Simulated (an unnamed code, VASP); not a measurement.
## One calculation of LuH2, two programs

Contents of POSCAR:

```
LuH2
1.0
    0.0000000000      2.5165000000      2.5165000000
    2.5165000000      0.0000000000      2.5165000000
    2.5165000000      2.5165000000      0.0000000000
Lu H
1 2
Direct
    0.0000000000      0.0000000000      0.0000000000
    0.2500000000      0.2500000000      0.2500000000
    0.7500000000      0.7500000000      0.7500000000
```

File INCAR.step1:

```
ALGO = Normal
EDIFF = 1E-4
ENCUT = 520
GGA = PE
ISMEAR = 0
LASPH = True
LCHARG = False
LREAL = False
LWAVE = True
NBANDS = 20
NELM = 100
PREC = Accurate
SIGMA = 0.1
```

File INCAR.step2:

```
ALGO = Normal
BPARAM = 11.95
CPARAM = 0.0093
EDIFF = 1E-7
ENCUT = 520
ISIF = 2
ISMEAR = 0
ISTART = 1
IVDW_NL = 2
LASPH = True
LCHARG = False
LMIXTAU = True
LREAL = False
LUSE_VDW = True
LWAVE = False
METAGGA = R2SCAN
NBANDS = 20
NELM = 100
PREC = Accurate
SIGMA = 0.1
```

KPOINTS

```
k-points
0
Gamma
  6 6 6
```

Input for the unnamed code:

```yaml
crystal:
  lattice:
    - [0.0, 2.5165, 2.5165]
    - [2.5165, 0.0, 2.5165]
    - [2.5165, 2.5165, 0.0]
  atoms:
    - { symbol: Lu, position: [0.0, 0.0, 0.0] }
    - { symbol: H, position: [0.25, 0.25, 0.25] }
    - { symbol: H, position: [0.75, 0.75, 0.75] }
basis:
  ecutwfc: 500
kpoints:
  mp_grid: { grid: [6, 6, 6] }
hamiltonian:
  xc: r2scan
  dispersion: rvv10
scf:
  occupations: { method: gaussian, width: 0.1 }
output:
  forces: true
  stress: true
  eigenvalues: true
```

Alike in both runs: task single point; functional r2SCAN; dispersion rVV10; k mesh 6 × 6 × 6; occupations gaussian, width 0.1 eV; no spin polarisation.

```csv
,VASP,unnamed code
version,VASP 6.6.1,unnamed code
potentials or method,"VASP PAW PBE potentials, release 64 (Lu, H)","scalar-relativistic, plane waves, PAW"
plane-wave cutoff (eV),520,500
valence electrons in the cell,27,27
```

The unnamed code gave:

```
gap on the k mesh at the Fermi level (eV) : none
pressure (GPa)                            : -3.2
```

**Question.** Which values does VASP return?

**Answer.** gap on the k mesh at the Fermi level (eV): none; pressure (GPa): -2.6.

VASP's potentials were made for PBE, not for r2SCAN. A gap of «none» marks a metal or a gap that the smearing closes.

The k mesh is coarse, so the values compare programs but aren't converged. Spin-orbit coupling is off throughout.

How long it took:

|  | unnamed code | VASP |
| --- | --- | --- |
| wall time | 2.5 s | not given |
| run on | 1 thread | 1 core |
| processor | Intel Xeon 6975P-C (Granite Rapids) | Intel Xeon Platinum 8259CL (Skylake/Cascade Lake) |
| launch command | `dft run input.yaml --threads 1 --pin off --max-ram 3072MiB --backend cpu --events-out ev --progress --plain --runs-dir out` | `mpirun -np 1 vasp_std > vasp.out` |

Each run was timed once on a host shared with other jobs, which can slow it. A run may also have computed things that aren't shown. The unnamed code was a development build.
